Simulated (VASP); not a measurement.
# CaO (Fm-3m) in VASP: further runs

CaO is run at these levels: PBE; tasks: single point, relaxation of cell and atoms.

Program: VASP 6.6.1. These are calculated values, not measurements. Logs are shortened: lines on timing, memory, paths and dates and some standing lists are left out, and cuts for length are marked.

**1. The cell of the first run**

The structure is cubic, space group Fm-3m (No. 225). The conventional cell has a = 4.503 Å, b = 4.503 Å, c = 4.503 Å, α = 90.00°, β = 90.00°, γ = 90.00°. Ca (site symmetry m-3m) has 6 O at 2.25 Å within 3.0 Å. O (site symmetry m-3m) has 6 Ca at 2.25 Å within 3.0 Å.

**2. Single point, PBE**

Contents of INCAR:

```
SYSTEM = CaO
PREC = Accurate
ENCUT = 600
EDIFF = 1E-6
ISMEAR = 0
SIGMA = 0.02
LREAL = .FALSE.
LASPH = .TRUE.
NELM = 120
ALGO = Normal
ISIF = 2
LWAVE = .FALSE.
LCHARG = .FALSE.
GGA = PE
NBANDS = 15
GGA_COMPAT = .FALSE.
```

Contents of KPOINTS:

```
Automatic mesh
0
G
  8 8 8
  0 0 0
```

Contents of POSCAR:

```
CaO
1.0
    0.0000000000      2.2512941964      2.2512941964
    2.2512941964      0.0000000000      2.2512941964
    2.2512941964      2.2512941964      0.0000000000
Ca O
1 1
Direct
    0.0000000000      0.0000000000      0.0000000000
    0.5000000000      0.5000000000      0.5000000000
```

Potentials or basis: VASP PAW PBE potentials, release 64 (Ca_sv, O).

Command:

```
> cat potpaw_PBE.64/Ca_sv/POTCAR potpaw_PBE.64/O/POTCAR > POTCAR
> mpirun -np 1 vasp_std > vasp.out
```

OUTCAR:

```text
SYSTEM = CaO
   PREC = Accurate
   ENCUT = 600
   EDIFF = 1E-6
   ISMEAR = 0
   LREAL = .FALSE.
   LASPH = .TRUE.
   NELM = 120
   ISIF = 2
   GGA = PE

 ion  position               nearest neighbor table
   1  0.000  0.000  0.000-   2 2.25   2 2.25   2 2.25   2 2.25   2 2.25   2 2.25
   2  0.500  0.500  0.500-   1 2.25   1 2.25   1 2.25   1 2.25   1 2.25   1 2.25

  LATTYP: Found a face centered cubic cell.
 ALAT       =     4.5025883928

  Lattice vectors:

 A1 = (   0.0000000000,   2.2512941964,   2.2512941964)
 A2 = (   2.2512941964,   0.0000000000,   2.2512941964)
 A3 = (   2.2512941964,   2.2512941964,   0.0000000000)

Analysis of symmetry for initial positions (statically):
=====================================================================
 Subroutine PRICEL returns:
 Original cell was already a primitive cell.

 Routine SETGRP: Setting up the symmetry group for a
 face centered cubic supercell.

 Subroutine GETGRP returns: Found 48 space group operations
 (whereof 48 operations were pure point group operations)
 out of a pool of 48 trial point group operations.

The static configuration has the point symmetry O_h .

Analysis of symmetry for dynamics (positions and initial velocities):
=====================================================================
 Subroutine PRICEL returns:
 Original cell was already a primitive cell.

 Routine SETGRP: Setting up the symmetry group for a
 face centered cubic supercell.

 Subroutine GETGRP returns: Found 48 space group operations
 (whereof 48 operations were pure point group operations)
 out of a pool of 48 trial point group operations.

The dynamic configuration has the point symmetry O_h .

 Subroutine INISYM returns: Found 48 space group operations
 (whereof 48 operations are pure point group operations),
 and found     1 'primitive' translations

----------------------------------------------------------------------------------------

                                     Primitive cell

  volume of cell :      22.8206

  direct lattice vectors                    reciprocal lattice vectors
     0.000000000  2.251294196  2.251294196    -0.222094474  0.222094474  0.222094474
     2.251294196  0.000000000  2.251294196     0.222094474 -0.222094474  0.222094474
     2.251294196  2.251294196  0.000000000     0.222094474  0.222094474 -0.222094474

  length of vectors
     3.183810785  3.183810785  3.183810785     0.384678913  0.384678913  0.384678913

  position of ions in fractional coordinates (direct lattice)
[... 85 lines left out ...]
   ISIF   =      2    stress and relaxation
   ISYM   =      2    0-nonsym 1-usesym 2-fastsym
   POTIM  = 0.5000    time-step for ionic-motion
   TEBEG  =    0.0;   TEEND  =   0.0 temperature during run
   PSTRESS=    0.0 pullay stress
   NELECT =      16.0000    total number of electrons
   NUPDOWN=      -1.0000    fix difference up-down
   EMIN   =  10.00;   EMAX   =-10.00  energy-range for DOS
   EFERMI =   0.00;   METHOD = LEGACY
   ISMEAR =     0;   SIGMA  =   0.02  broadening in eV -4-tet -1-fermi 0-gaus
   EFERMI_NEDOS =   21; number of points for ismear=-14 and -15
   IALGO  =     38    algorithm
   IMIX   =      4    mixing-type and parameters
     AMIX     =   0.40;   BMIX     =  1.00
     AMIX_MAG =   1.60;   BMIX_MAG =  1.00
  volume/ion in A,a.u.               =      11.41        77.00
  Fermi-wavevector in a.u.,A,eV,Ry     =   1.454362  2.748346 28.778626  2.115169
  Thomas-Fermi vector in A             =   2.571522
   LORBIT       =      0    0 simple, 1 ext, 2 COOP (PROOUT), +10 PAW based schemes
   GGA     = PE    functional components
   LHFCALC =     F    Hartree Fock is set to
   AEXX    =    0.0000 exact exchange contribution
   IVDW    =     0    specifies the selected vdW correction
   LEPSILON=     F    determine dielectric tensor
   LRPA    =     F    only Hartree local field effects (RPA)
 non-spin polarized calculation
 Gauss-broadening in eV      SIGMA  =   0.02
  energy-cutoff  :      600.00
  volume of cell :       22.82
 maximum number of plane-waves:       778
 NGX is ok and might be reduce to    28

 number of electron      15.9999999 magnetization

 Free energy of the ion-electron system (eV)
  ---------------------------------------------------
  ext. energy  EPLUGINS =         0.00000000
  ---------------------------------------------------
  free energy    TOTEN  =       -12.28363853 eV

  energy without entropy =      -12.28363853  energy(sigma->0) =      -12.28363853

 E-fermi :   3.8360     XC(G=0): -11.4713

 val. band max:        3.5966246025   @ k =   0.0000   0.0000   0.0000
 cond. band min:       7.0685854329   @ k =   0.5000   0.5000   0.0000
 fundamental gap:      3.4719608305
 Fermi energy:         3.8360244026

 k-point     1 :       0.0000    0.0000    0.0000
  band No.  band energies     occupation
      1     -33.3400      2.00000
      2     -13.8858      2.00000
      3     -13.8858      2.00000
      4     -13.8858      2.00000
      5     -12.3200      2.00000
      6       3.5966      2.00000
      7       3.5966      2.00000
      8       3.5966      2.00000
      9      10.0948      0.00000
     10      10.2391      0.00000
     11      10.2391      0.00000
     12      10.2391      0.00000
     13      12.1181      0.00000
     14      12.1181      0.00000
[... 401 lines left out ...]
      2     -15.7473      2.00000
      3     -14.3396      2.00000
      4     -14.1207      2.00000
      5     -10.6391      2.00000
      6       1.2280      2.00000
      7       2.2366      2.00000
      8       2.2824      2.00000
      9      11.1054      0.00000
     10      11.1890      0.00000
     11      13.5144      0.00000
     12      14.1225      0.00000
     13      15.4486      0.00000
     14      17.5338      0.00000
     15      20.1972      0.00000

 [... further k-points ...]
[... 5 lines left out ...]
  --------------------------------------------------------------------------------------
  -------------------------------------------------------------------------------------
  Total        5.1938287      5.1938287      5.1938287     -0.0000000      0.0000000     -0.0000000
  in kB      364.6460007    364.6460007    364.6460007     -0.0000000      0.0000000     -0.0000000
  external PRESSURE =     364.6460007 kB  Pullay stress =       0.0000000 kB

 VOLUME and BASIS-vectors are now :
 -----------------------------------------------------------------------------
  energy-cutoff  :      600.00
  volume of cell :       22.82
      direct lattice vectors                 reciprocal lattice vectors
     0.000000000  2.251294196  2.251294196    -0.222094474  0.222094474  0.222094474
     2.251294196  0.000000000  2.251294196     0.222094474 -0.222094474  0.222094474
     2.251294196  2.251294196  0.000000000     0.222094474  0.222094474 -0.222094474

 POSITION                                       TOTAL-FORCE (eV/Angst)
 -----------------------------------------------------------------------------------
      0.00000      0.00000      0.00000         0.000000      0.000000      0.000000
      2.25129      2.25129      2.25129        -0.000000      0.000000     -0.000000
 -----------------------------------------------------------------------------------
    total drift:                                0.000000      0.000000      0.000000

  FREE ENERGIE OF THE ION-ELECTRON SYSTEM (eV)
  ---------------------------------------------------
  free  energy   TOTEN  =       -12.2836385331 eV

  energy  without entropy=      -12.2836385331  energy(sigma->0) =      -12.28363853
```

Wall time 16 s (1 thread of Intel Xeon (Emerald Rapids), shared host); peak memory 0.16 GiB.

What came out:

- Free energy: -12.2836 eV
- Pressure: 36.5 GPa
- Band gap on the k mesh: 3.47 eV (least direct gap 3.76 eV)

Caveat: the cell stands under pressure. A k mesh can miss the band edges.

**3. Relaxation of cell and atoms, PBE, target pressure 35 GPa, at which the enthalpy is minimised**

Contents of INCAR:

```
  PREC = Accurate
  ENCUT = 600
  EDIFF = 1E-7
  ISMEAR = 0
  SIGMA = 0.02
  LREAL = F
  LASPH = T
  NELM = 120
  ALGO = Normal
  ISIF = 3
  LWAVE = F
  LCHARG = F
  GGA = PE
  IBRION = 2
  NSW = 100
  EDIFFG = -0.002
  PSTRESS = 350.0
  GGA_COMPAT = F
  NELMIN = 4
```

Contents of KPOINTS:

```
regular mesh
0
Gamma
  10 10 10
```

POSCAR is that of step 2.

Potentials or basis: VASP PAW PBE potentials, release 64 (Ca_sv, O).

Command:

```
> cat potpaw_PBE.64/Ca_sv/POTCAR potpaw_PBE.64/O/POTCAR > POTCAR
> mpirun -np 1 vasp_std > vasp.out
```

Wall time 46 s (1 thread of Intel Xeon 8481C, shared host); peak memory 0.17 GiB.

It converged, with:

| Quantity | Value |
| --- | --- |
| Free energy | -12.3140 eV |
| Relaxed volume | 11.48 Å³/atom |
| Relaxed cell | a = 3.190 Å, b = 3.190 Å, c = 3.190 Å, α = 60.00°, β = 60.00°, γ = 60.00° |
| Space group after relaxing (to 0.1 Å) | Fm-3m (No. 225) |
| Energy change on relaxing (the run minimises the enthalpy) | -15.2 meV/atom |
| Ionic steps | 3 |
| Pressure after relaxing | 35.0 GPa |
| Band gap on the k mesh | 3.48 eV (least direct gap 3.78 eV) |

Step by step:
```tsv
step	energy change (eV)	largest force (eV/Å)	pressure (GPa)	volume (Å³)
1	0.0000	0.0000	36.46	22.82
2	-0.0746	0.0000	32.83	23.17
3	-0.0303	0.0000	35.00	22.96
```

Final structure:
```cif
data_structure
_symmetry_space_group_name_H-M 'P 1'
_symmetry_Int_Tables_number 1
_cell_length_a 3.1901
_cell_length_b 3.1901
_cell_length_c 3.1901
_cell_angle_alpha 60.000
_cell_angle_beta 60.000
_cell_angle_gamma 60.000
_cell_volume 22.96
loop_
_atom_site_label
_atom_site_type_symbol
_atom_site_fract_x
_atom_site_fract_y
_atom_site_fract_z
_atom_site_occupancy
Ca1 Ca 0.00000 0.00000 0.00000 1
O1 O 0.50000 0.50000 0.50000 1
```

Levels at points of the mesh, in eV from the valence-band top:
| k point | band 6 | band 7 | band 8 | band 9 | band 10 | band 11 |
| --- | --- | --- | --- | --- | --- | --- |
| (0.00, 0.00, 0.00) | 0.00 | 0.00 | 0.00 | 6.44 | 6.63 | 6.63 |
| (0.50, 0.00, 0.00) | -3.12 | -1.65 | -1.65 | 7.95 | 9.40 | 9.40 |
| (0.50, 0.50, 0.00) | -1.11 | -0.29 | -0.29 | 3.48 | 9.55 | 9.98 |

Caveat: the cell is relaxed towards a set pressure, so the run minimises the enthalpy, not the energy.

**4. Single point, PBE**

Contents of INCAR:

```
SYSTEM = CaO
PREC = Accurate ; ENCUT = 600
EDIFF = 1E-6 ; ISMEAR = 0
SIGMA = 0.02 ; LREAL = .False.
LASPH = .True. ; NELM = 120
ALGO = Normal ; ISIF = 2
LWAVE = .False. ; LCHARG = .False.
GGA = PE ; NBANDS = 15
GGA_COMPAT = .False.
```

Contents of KPOINTS:

```
regular mesh
0
Gamma
  10 10 10
  0 0 0
```

POSCAR is that of step 3.

Potentials or basis: VASP PAW PBE potentials, release 64 (Ca_sv, O).

Command:

```
> cat potpaw_PBE.64/Ca_sv/POTCAR potpaw_PBE.64/O/POTCAR > POTCAR
> mpirun -np 1 vasp_std > vasp.out
```

OUTCAR:

```text
SYSTEM = CaO
   PREC = Accurate
   ENCUT = 600
   EDIFF = 1E-6
   ISMEAR = 0
   LREAL = .False.
   LASPH = .True.
   NELM = 120
   ISIF = 2
   GGA = PE

 ion  position               nearest neighbor table
   1  0.000  0.000  0.000-   2 2.25   2 2.25   2 2.25   2 2.25   2 2.25   2 2.25
   2  0.500  0.500  0.500-   1 2.25   1 2.25   1 2.25   1 2.25   1 2.25   1 2.25

  LATTYP: Found a face centered cubic cell.
 ALAT       =     4.5025883928

  Lattice vectors:

 A1 = (   0.0000000000,   2.2512941964,   2.2512941964)
 A2 = (   2.2512941964,   0.0000000000,   2.2512941964)
 A3 = (   2.2512941964,   2.2512941964,   0.0000000000)

Analysis of symmetry for initial positions (statically):
=====================================================================
 Subroutine PRICEL returns:
 Original cell was already a primitive cell.

 Routine SETGRP: Setting up the symmetry group for a
 face centered cubic supercell.

 Subroutine GETGRP returns: Found 48 space group operations
 (whereof 48 operations were pure point group operations)
 out of a pool of 48 trial point group operations.

The static configuration has the point symmetry O_h .

Analysis of symmetry for dynamics (positions and initial velocities):
=====================================================================
 Subroutine PRICEL returns:
 Original cell was already a primitive cell.

 Routine SETGRP: Setting up the symmetry group for a
 face centered cubic supercell.

 Subroutine GETGRP returns: Found 48 space group operations
 (whereof 48 operations were pure point group operations)
 out of a pool of 48 trial point group operations.

The dynamic configuration has the point symmetry O_h .

 Subroutine INISYM returns: Found 48 space group operations
 (whereof 48 operations are pure point group operations),
 and found     1 'primitive' translations

----------------------------------------------------------------------------------------

                                     Primitive cell

  volume of cell :      22.8206

  direct lattice vectors                    reciprocal lattice vectors
     0.000000000  2.251294196  2.251294196    -0.222094474  0.222094474  0.222094474
     2.251294196  0.000000000  2.251294196     0.222094474 -0.222094474  0.222094474
[... 124 lines left out ...]
 number of electron      15.9999999 magnetization

 Free energy of the ion-electron system (eV)
  ---------------------------------------------------
  ext. energy  EPLUGINS =         0.00000000
  ---------------------------------------------------
  free energy    TOTEN  =       -12.28364077 eV

  energy without entropy =      -12.28364077  energy(sigma->0) =      -12.28364077

 E-fermi :   3.7099     XC(G=0): -11.4713

 val. band max:        3.5965953622   @ k =   0.0000   0.0000   0.0000
 cond. band min:       7.0685787071   @ k =   0.5000   0.5000   0.0000
 fundamental gap:      3.4719833450
 Fermi energy:         3.7098581905

 k-point     1 :       0.0000    0.0000    0.0000
  band No.  band energies     occupation
      1     -33.3400      2.00000
      2     -13.8858      2.00000
      3     -13.8858      2.00000
      4     -13.8858      2.00000
      5     -12.3200      2.00000
      6       3.5966      2.00000
      7       3.5966      2.00000
      8       3.5966      2.00000
      9      10.0948      0.00000
     10      10.2391      0.00000
     11      10.2391      0.00000
     12      10.2391      0.00000
     13      12.1181      0.00000
     14      12.1181      0.00000
[... 401 lines left out ...]
      2     -15.2487      2.00000
      3     -14.2697      2.00000
      4     -14.2110      2.00000
      5     -11.4230      2.00000
      6       1.8001      2.00000
      7       3.0171      2.00000
      8       3.1286      2.00000
      9       7.8991      0.00000
     10      12.8558      0.00000
     11      13.4942      0.00000
     12      13.7086      0.00000
     13      13.8073      0.00000
     14      16.3619      0.00000
     15      22.0462      0.00000

 [... further k-points ...]

------------------------ aborting loop because EDIFF is reached ----------------------------------------

  FORCE on cell =-STRESS in cart. coord.  units (eV):
  Direction    XX          YY          ZZ          XY          YZ          ZX
  --------------------------------------------------------------------------------------
  -------------------------------------------------------------------------------------
  Total        5.1934578      5.1934578      5.1934578      0.0000000      0.0000000     -0.0000000
  in kB      364.6199566    364.6199566    364.6199566      0.0000000      0.0000000     -0.0000000
  external PRESSURE =     364.6199566 kB  Pullay stress =       0.0000000 kB

 VOLUME and BASIS-vectors are now :
 -----------------------------------------------------------------------------
  energy-cutoff  :      600.00
  volume of cell :       22.82
      direct lattice vectors                 reciprocal lattice vectors
     0.000000000  2.251294196  2.251294196    -0.222094474  0.222094474  0.222094474
     2.251294196  0.000000000  2.251294196     0.222094474 -0.222094474  0.222094474
     2.251294196  2.251294196  0.000000000     0.222094474  0.222094474 -0.222094474

 POSITION                                       TOTAL-FORCE (eV/Angst)
 -----------------------------------------------------------------------------------
      0.00000      0.00000      0.00000        -0.000000     -0.000000     -0.000000
      2.25129      2.25129      2.25129         0.000000      0.000000      0.000000
 -----------------------------------------------------------------------------------
    total drift:                                0.000000      0.000000      0.000000

  FREE ENERGIE OF THE ION-ELECTRON SYSTEM (eV)
  ---------------------------------------------------
  free  energy   TOTEN  =       -12.2836407733 eV

  energy  without entropy=      -12.2836407733  energy(sigma->0) =      -12.28364077
```

OSZICAR:

```text
N       E                     dE             d eps       ncg     rms          rms(c)
DAV:   1     0.135648097182E+03    0.13565E+03   -0.95192E+03  1410   0.127E+03
DAV:   2    -0.873604303035E+01   -0.14438E+03   -0.13484E+03  1725   0.317E+02
DAV:   3    -0.139386790361E+02   -0.52026E+01   -0.51749E+01  1614   0.631E+01
DAV:   4    -0.140883992347E+02   -0.14972E+00   -0.14959E+00  2019   0.924E+00
DAV:   5    -0.140906907307E+02   -0.22915E-02   -0.22915E-02  1654   0.103E+00    0.875E+00
DAV:   6    -0.123356975285E+02    0.17550E+01   -0.46005E+00  1628   0.229E+01    0.314E+00
DAV:   7    -0.122891994452E+02    0.46498E-01   -0.35111E-01  1720   0.670E+00    0.173E+00
DAV:   8    -0.122850839638E+02    0.41155E-02   -0.67017E-02  1859   0.279E+00    0.407E-01
DAV:   9    -0.122831622050E+02    0.19218E-02   -0.48812E-03  1523   0.741E-01    0.105E-01
DAV:  10    -0.122836726747E+02   -0.51047E-03   -0.66442E-04  1648   0.258E-01    0.389E-02
DAV:  11    -0.122836433255E+02    0.29349E-04   -0.80767E-05  1657   0.106E-01    0.132E-02
DAV:  12    -0.122836408448E+02    0.24806E-05   -0.10576E-05  1690   0.424E-02    0.129E-03
DAV:  13    -0.122836407733E+02    0.71534E-07   -0.85054E-07  1121   0.903E-03
   1 F= -.12283641E+02 E0= -.12283641E+02  d E =-.399236E-18
```

stdout:

```text
POSCAR found type information on POSCAR CaO
 POSCAR found :  2 types and       2 ions
 scaLAPACK will be used
 LDA part: xc-table for (Slater+PW92), standard interpolation
 POSCAR, INCAR and KPOINTS ok, starting setup
 FFT: planning ... GRIDC
 FFT: planning ... GRID_SOFT
 FFT: planning ... GRID
 WAVECAR not read
 entering main loop
```

Wall time 21 s (1 thread of Intel Xeon 8481C, shared host); peak memory 0.17 GiB.

What came out:

* Free energy: -12.2836 eV
* Pressure: 36.5 GPa
* Band gap on the k mesh: 3.47 eV (least direct gap 3.76 eV)

Levels at points of the mesh, in eV from the valence-band top:
| k point | band 4 | band 5 | band 6 | band 7 | band 8 | band 9 | band 10 | band 11 | band 12 | band 13 |
| --- | --- | --- | --- | --- | --- | --- | --- | --- | --- | --- |
| (0.00, 0.00, 0.00) | -17.48 | -15.92 | 0.00 | 0.00 | 0.00 | 6.50 | 6.64 | 6.64 | 6.64 | 8.52 |
| (0.50, 0.00, 0.00) | -17.57 | -13.69 | -3.14 | -1.66 | -1.66 | 7.98 | 9.43 | 9.43 | 10.11 | 12.15 |
| (0.50, 0.50, 0.00) | -17.91 | -15.75 | -1.10 | -0.29 | -0.29 | 3.47 | 9.60 | 10.01 | 10.89 | 10.89 |

Caveat: the cell stands under pressure. A k mesh can miss the band edges.

**5. Summary**

```csv
task,cell,k mesh,gap on the mesh (eV),pressure (GPa)
single point,"a = 3.184 Å, angles 60.0°, 2 atoms",8 × 8 × 8,3.47,36.5
relaxation of cell and atoms,"relaxed to 35 GPa from a = 3.184 Å, angles 60.0°, 2 atoms",10 × 10 × 10,3.48,35.0
single point,"a = 3.184 Å, angles 60.0°, 2 atoms",10 × 10 × 10,3.47,36.5
```

Alike in all rows: level PBE; potentials or basis VASP PAW PBE potentials, release 64 (Ca_sv, O); no spin polarisation; cutoff (eV) 600; smearing gaussian 0.02 eV.

Caveats: the cell stands under pressure (at least some runs); the cell is relaxed towards a set pressure, so the run minimises the enthalpy, not the energy (at least some runs).

Absolute energies hang on the potentials; compare differences alone.
